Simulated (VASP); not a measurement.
Input of a VASP 6.6.1 run:

File INCAR:

```
SYSTEM = FePt
  PREC = Accurate
  ENCUT = 520
  EDIFF = 1E-6
  ISMEAR = 0
  SIGMA = 0.1
  LREAL = .FALSE.
  LASPH = .TRUE.
  NELM = 150
  ALGO = Normal
  ISIF = 2
  LWAVE = .FALSE.
  LCHARG = .TRUE.
  ISPIN = 2
  MAGMOM = 3.17 0.41
  LORBIT = 11
  LMAXMIX = 4
  GGA = PS
  LELF = .TRUE.
  LVHAR = .TRUE.
  NBANDS = 20
```

File KPOINTS:

```
Automatic mesh
0
G
  16 16 12
  0 0 0
```

The input POSCAR:

```
FePt
1.0
    2.6596423824      0.0000000000      0.0000000000
    0.0000000000      2.6596423824      0.0000000000
    0.0000000000      0.0000000000      3.6798437757
Fe Pt
1 1
Direct
    0.0000000000      0.0000000000      0.0000000000
    0.5000000000      0.5000000000      0.5000000000
```

Potentials or basis: VASP PAW PBE potentials, release 64 (Fe, Pt).

Command:

```sh
$ cat potpaw_PBE.64/Fe/POTCAR potpaw_PBE.64/Pt/POTCAR > POTCAR
$ mpirun -np 1 vasp_std > vasp.out
```

Question: What does it give for the site moments?

Answer: Fe +2.79; Pt +0.32 μB.

Question: Predict the net moment.

Answer: 3.14 μB per cell.

Question: What does it give for the pressure?

Answer: 7.2 GPa.

Stress tensor (GPa, compression positive):
```
7.21 0.00 0.00
0.00 7.21 0.00
0.00 0.00 7.30
```

Caveat: the cell stands under pressure; the PAW data sets were made with another functional, which shifts forces and pressure a little.

The PBEsol single point behind this (2 atoms in its input) took 7.7 min (wall time) on one MPI rank of Intel Xeon 8259CL. The host was shared, so the time is rough.
